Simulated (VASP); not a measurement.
# MgZn2O3 (I-4m2) in VASP: further runs

Runs on MgZn2O3. Level: PBE. Tasks: single point.

All numbers are computed with VASP 6.6.1; they aren't measurements. Logs are shortened: lines on timing, memory, paths and dates and some standing lists are left out, and cuts for length are marked.

## (1) The cell of the first run

It takes space group I-4m2 (No. 119, tetragonal). Conventional cell: a = 3.260 Å, b = 3.260 Å, c = 13.832 Å, α = 90.00°, β = 90.00°, γ = 90.00°. Mg (site symmetry -4m2) has 4 O at 2.00 Å within 2.6 Å. Within 2.6 Å of Zn (site symmetry 2mm) lie 4 O at 2.00 Å. O (site symmetry 2mm) has 2 Mg at 2.00 Å and 2 Zn at 2.00 Å within 2.6 Å. O (site symmetry -4m2) has 4 Zn at 2.00 Å within 2.6 Å.

## (2) Single point, PBE

INCAR

```
SYSTEM = MgZn2O3
PREC     = Accurate       ! precision mode
ENCUT    = 520            ! plane-wave cutoff, eV
EDIFF    = 1E-6           ! SCF threshold, eV
ISMEAR   = 0              ! smearing method
SIGMA    = 0.1            ! smearing width, eV
LREAL    = .FALSE.        ! projectors in reciprocal space
LASPH    = .TRUE.         ! aspherical terms in the spheres
NELM     = 100            ! most SCF steps
ALGO     = Normal         ! electronic algorithm
ISIF     = 2              ! what is computed and relaxed
LWAVE    = .FALSE.        ! write WAVECAR
LCHARG   = .FALSE.        ! write CHGCAR
GGA      = PE             ! functional
NBANDS   = 31             ! bands
```

KPOINTS

```
Automatic mesh
0
G
  8 8 8
  0 0 0
```

POSCAR

```
MgZn2O3
1.0
   -1.6300641800      1.6300641800      6.9157766200
    1.6300641800     -1.6300641800      6.9157766200
    1.6300641800      1.6300641800     -6.9157766200
Mg Zn O
1 2 3
Direct
    0.5000000000      0.5000000000      0.0000000000
    0.8333333300      0.8333333300      0.0000000000
    0.1666666700      0.1666666700      0.0000000000
    0.4166666700      0.9166666700      0.5000000000
    0.0833333300      0.5833333300      0.5000000000
    0.7500000000      0.2500000000      0.5000000000
```

Potentials or basis: VASP PAW PBE potentials, release 64 (Mg, Zn, O).

Started as:

```
$ cat potpaw_PBE.64/Mg/POTCAR potpaw_PBE.64/Zn/POTCAR potpaw_PBE.64/O/POTCAR > POTCAR
$ mpirun -np 1 vasp_std > vasp.out
```

OUTCAR:

```text
SYSTEM = MgZn2O3
   PREC = Accurate
   ENCUT = 520
   EDIFF = 1E-6
   ISMEAR = 0
   LREAL = .FALSE.
   LASPH = .TRUE.
   NELM = 100
   ISIF = 2
   GGA = PE

 ion  position               nearest neighbor table
   1  0.500  0.500  0.000-   5 2.00   4 2.00   5 2.00   4 2.00   3 3.26   2 3.26   3 3.26   2 3.26
                             3 3.26   3 3.26   2 3.26   2 3.26
   2  0.833  0.833  0.000-   6 2.00   6 2.00   4 2.00   4 2.00   1 3.26   1 3.26   1 3.26   1 3.26

   3  0.167  0.167  0.000-   6 2.00   6 2.00   5 2.00   5 2.00   1 3.26   1 3.26   1 3.26   1 3.26

   4  0.417  0.917  0.500-   1 2.00   1 2.00   2 2.00   2 2.00
   5  0.083  0.583  0.500-   1 2.00   1 2.00   3 2.00   3 2.00
   6  0.750  0.250  0.500-   2 2.00   3 2.00   2 2.00   3 2.00

  LATTYP: Found a body centered tetragonal cell.
 ALAT       =     3.2601283600
 C/A-ratio  =     4.2426406916

  Lattice vectors:

 A1 = (  -1.6300641800,   1.6300641800,   6.9157766200)
 A2 = (   1.6300641800,  -1.6300641800,   6.9157766200)
 A3 = (   1.6300641800,   1.6300641800,  -6.9157766200)

Analysis of symmetry for initial positions (statically):
=====================================================================
 Subroutine PRICEL returns:
 Original cell was already a primitive cell.

 Routine SETGRP: Setting up the symmetry group for a
 body centered tetragonal supercell.

 Subroutine GETGRP returns: Found  8 space group operations
 (whereof  8 operations were pure point group operations)
 out of a pool of 16 trial point group operations.

The static configuration has the point symmetry D_2d.

Analysis of symmetry for dynamics (positions and initial velocities):
=====================================================================
 Subroutine PRICEL returns:
 Original cell was already a primitive cell.

 Routine SETGRP: Setting up the symmetry group for a
 body centered tetragonal supercell.

 Subroutine GETGRP returns: Found  8 space group operations
 (whereof  8 operations were pure point group operations)
 out of a pool of 16 trial point group operations.

The dynamic configuration has the point symmetry D_2d.

 Subroutine INISYM returns: Found  8 space group operations
 (whereof  8 operations are pure point group operations),
 and found     1 'primitive' translations

----------------------------------------------------------------------------------------

                                     Primitive cell

  volume of cell :      73.5039

  direct lattice vectors                    reciprocal lattice vectors
    -1.630064180  1.630064180  6.915776620     0.000000000  0.306736389  0.072298460
     1.630064180 -1.630064180  6.915776620     0.306736389  0.000000000  0.072298460
     1.630064180  1.630064180 -6.915776620     0.306736389  0.306736389  0.000000000

  length of vectors
     7.289868635  7.289868635  7.289868635     0.315141682  0.315141682  0.433790761

  position of ions in fractional coordinates (direct lattice)
     0.500000000  0.500000000  0.000000000
     0.833333330  0.833333330  0.000000000
     0.166666670  0.166666670  0.000000000
     0.416666670  0.916666670  0.500000000
     0.083333330  0.583333330  0.500000000
     0.750000000  0.250000000  0.500000000

  ion indices of the primitive-cell ions
   primitive index   ion index
                 1           1
                 2           2
                 3           3
                 4           4
                 5           5
                 6           6

----------------------------------------------------------------------------------------

 KPOINTS: Automatic mesh

Automatic generation of k-mesh.
 Grid dimensions read from file:
 generate k-points for:    8    8    8

 Generating k-lattice:

  Cartesian coordinates                     Fractional coordinates (reciprocal lattice)
     0.000000000  0.038342049  0.009037308     0.125000000  0.000000000 -0.000000000
     0.038342049  0.000000000  0.009037308     0.000000000  0.125000000 -0.000000000
     0.038342049  0.038342049  0.000000000     0.000000000  0.000000000  0.125000000

  Length of vectors
     0.039392710  0.039392710  0.054223845

  Shift w.r.t. Gamma in fractional coordinates (k-lattice)
     0.000000000  0.000000000  0.000000000

 Subroutine IBZKPT returns following result:
 ===========================================

 Found     59 irreducible k-points:

 Following reciprocal coordinates:
            Coordinates               Weight
  0.000000  0.000000  0.000000      1.000000
  0.125000 -0.000000  0.000000      8.000000
  0.250000 -0.000000  0.000000      8.000000
  0.375000  0.000000  0.000000      8.000000
  0.500000 -0.000000  0.000000      4.000000
  0.125000  0.125000  0.000000      8.000000
[... 16 lines left out ...]
  0.250000  0.125000  0.125000     16.000000
  0.375000  0.125000  0.125000      8.000000
 [... further k-points ...]
   k-points           NKPTS =     59   k-points in BZ     NKDIM =     59   number of bands    NBANDS=     31
   number of dos      NEDOS =    301   number of ions     NIONS =      6
   total plane-waves  NPLWV = 157464
   dimension x,y,z NGX =    54 NGY =   54 NGZ =   54
   dimension x,y,z NGXF=   108 NGYF=  108 NGZF=  108
   ions per type =               1   2   3
   NGX,Y,Z   is equivalent  to a cutoff of  12.31, 12.31, 12.31 a.u.
   NGXF,Y,Z  is equivalent  to a cutoff of  24.63, 24.63, 24.63 a.u.
 SYSTEM =  MgZn2O3
   PREC   = accura    normal or accurate (medium, high low for compatibility)
   ISTART =      0    job   : 0-new  1-cont  2-samecut
   ICHARG =      2    charge: 1-file 2-atom 10-const
   ISPIN  =      1    spin polarized calculation?
   LNONCOLLINEAR =      F non collinear calculations
   LSORBIT =      F    spin-orbit coupling
   LASPH  =      T    aspherical Exc in radial PAW
   ENCUT  =  520.0 eV  38.22 Ry    6.18 a.u.  13.55 13.55 13.55*2*pi/ulx,y,z
   NELM   =    100;   NELMIN=  2; NELMDL= -5     # of ELM steps
   EDIFF  = 0.1E-05   stopping-criterion for ELM
   LREAL  =      F    real-space projection
   EDIFFG = 0.1E-04   stopping-criterion for IOM
   NSW    =      0    number of steps for IOM
   IBRION =     -1    ionic relax: 0-MD 1-quasi-New 2-CG
   NFREE  =      0    steps in history (QN), initial steepest desc. (CG)
   ISIF   =      2    stress and relaxation
   ISYM   =      2    0-nonsym 1-usesym 2-fastsym
   POTIM  = 0.5000    time-step for ionic-motion
   TEBEG  =    0.0;   TEEND  =   0.0 temperature during run
   PSTRESS=    0.0 pullay stress
   NELECT =      44.0000    total number of electrons
   NUPDOWN=      -1.0000    fix difference up-down
   EMIN   =  10.00;   EMAX   =-10.00  energy-range for DOS
   EFERMI =   0.00;   METHOD = LEGACY
   ISMEAR =     0;   SIGMA  =   0.10  broadening in eV -4-tet -1-fermi 0-gaus
   EFERMI_NEDOS =   21; number of points for ismear=-14 and -15
   IALGO  =     38    algorithm
   IMIX   =      4    mixing-type and parameters
     AMIX     =   0.40;   BMIX     =  1.00
     AMIX_MAG =   1.60;   BMIX_MAG =  1.00
  volume/ion in A,a.u.               =      12.25        82.67
  Fermi-wavevector in a.u.,A,eV,Ry     =   1.379714  2.607281 25.900180  1.903610
  Thomas-Fermi vector in A             =   2.504658
   LORBIT       =      0    0 simple, 1 ext, 2 COOP (PROOUT), +10 PAW based schemes
   GGA     = PE    functional components
   LHFCALC =     F    Hartree Fock is set to
   AEXX    =    0.0000 exact exchange contribution
   IVDW    =     0    specifies the selected vdW correction
   LEPSILON=     F    determine dielectric tensor
   LRPA    =     F    only Hartree local field effects (RPA)
 non-spin polarized calculation
 Gauss-broadening in eV      SIGMA  =   0.10
  energy-cutoff  :      520.00
  volume of cell :       73.50
 maximum number of plane-waves:      2008
   NGX = 27   NGY = 27   NGZ = 27

 number of electron      43.9999995 magnetization

 Free energy of the ion-electron system (eV)
  ---------------------------------------------------
  ext. energy  EPLUGINS =         0.00000000
  ---------------------------------------------------
  free energy    TOTEN  =       -29.57771879 eV

  energy without entropy =      -29.57771879  energy(sigma->0) =      -29.57771879

 E-fermi :   1.4550     XC(G=0): -10.3717

 val. band max:        1.0153474830   @ k =   0.0000   0.0000   0.0000
 cond. band min:       2.3886459096   @ k =   0.0000   0.0000   0.0000
 fundamental gap:      1.3732984266
 Fermi energy:         1.4549562898

 k-point     1 :       0.0000    0.0000    0.0000
  band No.  band energies     occupation
      1     -16.3719      2.00000
      2     -15.7486      2.00000
      3     -15.6283      2.00000
      4      -4.6163      2.00000
      5      -4.2315      2.00000
      6      -4.1512      2.00000
[... 23 lines left out ...]
     30      14.6698      0.00000
     31      14.6701      0.00000

 k-point     2 :       0.1250   -0.0000    0.0000
  band No.  band energies     occupation
      1     -16.3114      2.00000
      2     -15.7451      2.00000
      3     -15.5974      2.00000
      4      -4.5427      2.00000
      5      -4.1966      2.00000
      6      -4.1575      2.00000
[... 23 lines left out ...]
     30      14.3894      0.00000
     31      14.7153      0.00000

 k-point     3 :       0.2500   -0.0000    0.0000
  band No.  band energies     occupation
      1     -16.1541      2.00000
      2     -15.7189      2.00000
      3     -15.5465      2.00000
      4      -4.3672      2.00000
      5      -4.2606      2.00000
      6      -4.0978      2.00000
[... 23 lines left out ...]
     30      13.4692      0.00000
     31      14.4075      0.00000

 k-point     4 :       0.3750    0.0000    0.0000
  band No.  band energies     occupation
      1     -15.9739      2.00000
      2     -15.6679      2.00000
      3     -15.5369      2.00000
      4      -4.2706      2.00000
      5      -4.1693      2.00000
      6      -4.0553      2.00000
[... 23 lines left out ...]
     30      13.3482      0.00000
     31      13.9937      0.00000

 k-point     5 :       0.5000   -0.0000    0.0000
  band No.  band energies     occupation
      1     -15.8894      2.00000
      2     -15.6099      2.00000
      3     -15.5778      2.00000
      4      -4.1366      2.00000
      5      -4.1187      2.00000
      6      -4.0367      2.00000
[... 23 lines left out ...]
     30      12.9756      0.00000
     31      13.9488      0.00000
[... 542 lines left out ...]
     30      12.3937      0.00000
     31      13.3666      0.00000

 k-point    22 :       0.1250    0.1250    0.1250
  band No.  band energies     occupation
      1     -15.9847      2.00000
      2     -15.6295      2.00000
      3     -15.4916      2.00000
      4      -4.3969      2.00000
      5      -4.1478      2.00000
      6      -4.0019      2.00000
[... 23 lines left out ...]
     30      13.2394      0.00000
     31      13.5557      0.00000

 k-point    23 :       0.2500    0.1250    0.1250
  band No.  band energies     occupation
      1     -15.8482      2.00000
      2     -15.5633      2.00000
      3     -15.4654      2.00000
      4      -4.3961      2.00000
      5      -4.1711      2.00000
      6      -3.8945      2.00000
[... 23 lines left out ...]
     30      12.4175      0.00000
     31      13.3088      0.00000

 k-point    24 :       0.3750    0.1250    0.1250
  band No.  band energies     occupation
      1     -15.7890      2.00000
      2     -15.5040      2.00000
      3     -15.4874      2.00000
      4      -4.2980      2.00000
      5      -4.2715      2.00000
      6      -3.8792      2.00000
[... 23 lines left out ...]
     30      12.0285      0.00000
     31      13.4856      0.00000

 [... further k-points ...]

------------------------ aborting loop because EDIFF is reached ----------------------------------------

  FORCE on cell =-STRESS in cart. coord.  units (eV):
  Direction    XX          YY          ZZ          XY          YZ          ZX
  --------------------------------------------------------------------------------------
  -------------------------------------------------------------------------------------
  Total        0.4393043      0.4393043      0.1488599      0.0000000      0.0000000      0.0000000
  in kB        9.5755923      9.5755923      3.2447249      0.0000000      0.0000000      0.0000000
  external PRESSURE =       7.4653032 kB  Pullay stress =       0.0000000 kB

 VOLUME and BASIS-vectors are now :
 -----------------------------------------------------------------------------
  energy-cutoff  :      520.00
  volume of cell :       73.50
      direct lattice vectors                 reciprocal lattice vectors
    -1.630064180  1.630064180  6.915776620     0.000000000  0.306736389  0.072298460
     1.630064180 -1.630064180  6.915776620     0.306736389  0.000000000  0.072298460
     1.630064180  1.630064180 -6.915776620     0.306736389  0.306736389  0.000000000

 POSITION                                       TOTAL-FORCE (eV/Angst)
 -----------------------------------------------------------------------------------
      0.00000      0.00000      6.91578         0.000000     -0.000000      0.000000
      0.00000      0.00000     11.52629         0.000000     -0.000000     -0.030427
      0.00000      0.00000      2.30526         0.000000     -0.000000      0.030427
      1.63006     -0.00000      5.76315        -0.000000      0.000000      0.345596
      1.63006      0.00000      1.15263        -0.000000      0.000000     -0.345596
     -0.00000      1.63006      3.45789         0.000000     -0.000000      0.000000
 -----------------------------------------------------------------------------------
    total drift:                                0.000001     -0.000001     -0.000000

  FREE ENERGIE OF THE ION-ELECTRON SYSTEM (eV)
  ---------------------------------------------------
  free  energy   TOTEN  =       -29.5777187948 eV

  energy  without entropy=      -29.5777187948  energy(sigma->0) =      -29.57771879
```

It took 7.8 min on 1 thread of Intel Xeon Platinum 8259CL at 2.50GHz (Skylake/Cascade Lake), shared host; peak memory 0.47 GiB.

Results:

```
Free energy            : -29.5777 eV
Pressure               : 0.7 GPa
Largest force          : 0.346 eV/Å
Band gap on the k mesh : 1.37 eV
```

Forces on the atoms (eV/Å):
```
Mg   0.000  0.000  0.000
Zn   0.000  0.000 -0.030
Zn   0.000  0.000  0.030
O    0.000  0.000  0.346
O    0.000  0.000 -0.346
O    0.000  0.000  0.000
```

Levels at points of the mesh, in eV from the valence-band top:
```
           k point  band 19  band 20  band 21  band 22  band 23  band 24  band 25  band 26
(0.00, 0.00, 0.00)    -1.09    -0.08     0.00     0.00     1.37     5.07     5.24     9.61
(0.50, 0.00, 0.00)    -1.09    -0.65    -0.60    -0.48     5.75     5.96     7.07     8.09
(0.50, 0.50, 0.00)    -2.10    -1.86    -1.83    -1.78     5.37     6.58     6.73     8.85
(0.50, 0.50, 0.50)    -0.85    -0.81    -0.11    -0.11     2.97     3.44     5.42     9.82
```

A k mesh can miss the band edges.

## (3) Single point, PBE

INCAR

```
SYSTEM = MgZn2O3
PREC = Accurate
ENCUT = 520
EDIFF = 1E-7
ISMEAR = 0
SIGMA = 0.02
LREAL = .False.
LASPH = .True.
NELM = 60
ALGO = Normal
ISIF = 2
LWAVE = .False.
LCHARG = .False.
GGA = PE
NBANDS = 31
```

KPOINTS

```
Automatic mesh
0
Gamma
  12 12 12
  0 0 0
```

POSCAR

```
MgZn2O3
1.0
   -1.6375777644      1.6375777644      6.8630585034
    1.6375777644     -1.6375777644      6.8630585034
    1.6375777644      1.6375777644     -6.8630585034
Mg Zn O
1 2 3
Direct
    0.5000000000      0.5000000000      0.0000000000
    0.8338746515      0.8338746515      0.0000000000
    0.1661253485      0.1661253485      0.0000000000
    0.4181908643      0.9181908643      0.5000000000
    0.0818091357      0.5818091357      0.5000000000
    0.7500000000      0.2500000000      0.5000000000
```

Potentials or basis: VASP PAW PBE potentials, release 64 (Mg, Zn, O).

Started as:

```
$ cat potpaw_PBE.64/Mg/POTCAR potpaw_PBE.64/Zn/POTCAR potpaw_PBE.64/O/POTCAR > POTCAR
$ mpirun -np 1 vasp_std > vasp.out
```

It took 22 min on 1 thread of Intel Xeon Platinum 8259CL at 2.50GHz (Skylake/Cascade Lake), shared host; peak memory 0.64 GiB.

It converged, with:

```yaml
Free_energy: -29.5882 eV
Pressure: 0.4 GPa
Largest_force: 0.072 eV/Å
Band_gap_on_the_k_mesh: 1.40 eV
```

Forces on the atoms (eV/Å):
```
Mg   0.000  0.000  0.000
Zn   0.000  0.000  0.007
Zn   0.000  0.000 -0.007
O    0.000  0.000  0.072
O    0.000  0.000 -0.072
O    0.000  0.000  0.000
```

Levels at points of the mesh, in eV from the valence-band top:
```csv
k point,band 20,band 21,band 22,band 23,band 24,band 25
"(0.00, 0.00, 0.00)",-0.06,0.00,0.00,1.40,5.16,5.29
"(0.50, 0.00, 0.00)",-0.61,-0.59,-0.49,5.70,5.95,7.10
"(0.50, 0.50, 0.00)",-1.80,-1.77,-1.74,5.41,6.68,6.73
"(0.50, 0.50, 0.50)",-0.79,-0.12,-0.12,2.99,3.51,5.48
```

## (4) Single point, PBE

INCAR

```
PREC = Accurate
ENCUT = 520
EDIFF = 1E-6
ISMEAR = 0
SIGMA = 0.02
LREAL = False
LASPH = True
NELM = 80
ALGO = Normal
ISIF = 2
LWAVE = False
LCHARG = False
GGA = PE
NBANDS = 31
```

KPOINTS

```
regular mesh
0
Gamma
  12 12 12
```

POSCAR is that of step 3.

Started as:

```
$ cat potpaw_PBE.64/Mg/POTCAR potpaw_PBE.64/Zn/POTCAR potpaw_PBE.64/O/POTCAR > POTCAR
$ mpirun -np 1 vasp_std > vasp.out
```

Run time: 20 min. Hardware: 1 thread of Intel Xeon Platinum 8259CL at 2.50GHz (Skylake/Cascade Lake), shared host; peak memory 0.6 GiB.

Results (log left out):

```
Free energy            : -29.5882 eV
Pressure               : 0.4 GPa
Largest force          : 0.072 eV/Å
Band gap on the k mesh : 1.40 eV
```

Forces on the atoms (eV/Å):
```
Mg   0.000  0.000  0.000
Zn   0.000  0.000  0.007
Zn   0.000  0.000 -0.007
O    0.000  0.000  0.072
O    0.000  0.000 -0.072
O    0.000  0.000  0.000
```

Levels at points of the mesh, in eV from the valence-band top:
```
           k point  band 18  band 19  band 20  band 21  band 22  band 23  band 24  band 25  band 26  band 27
(0.00, 0.00, 0.00)    -1.08    -1.08    -0.06     0.00     0.00     1.40     5.16     5.29     9.58    11.30
(0.50, 0.00, 0.00)    -1.11    -1.09    -0.61    -0.59    -0.49     5.70     5.95     7.10     8.11     8.89
(0.50, 0.50, 0.00)    -2.22    -2.09    -1.80    -1.77    -1.74     5.41     6.68     6.73     8.78     8.88
(0.50, 0.50, 0.50)    -0.83    -0.83    -0.79    -0.12    -0.12     2.99     3.51     5.48     9.79    11.16
```

A k mesh can miss the band edges.
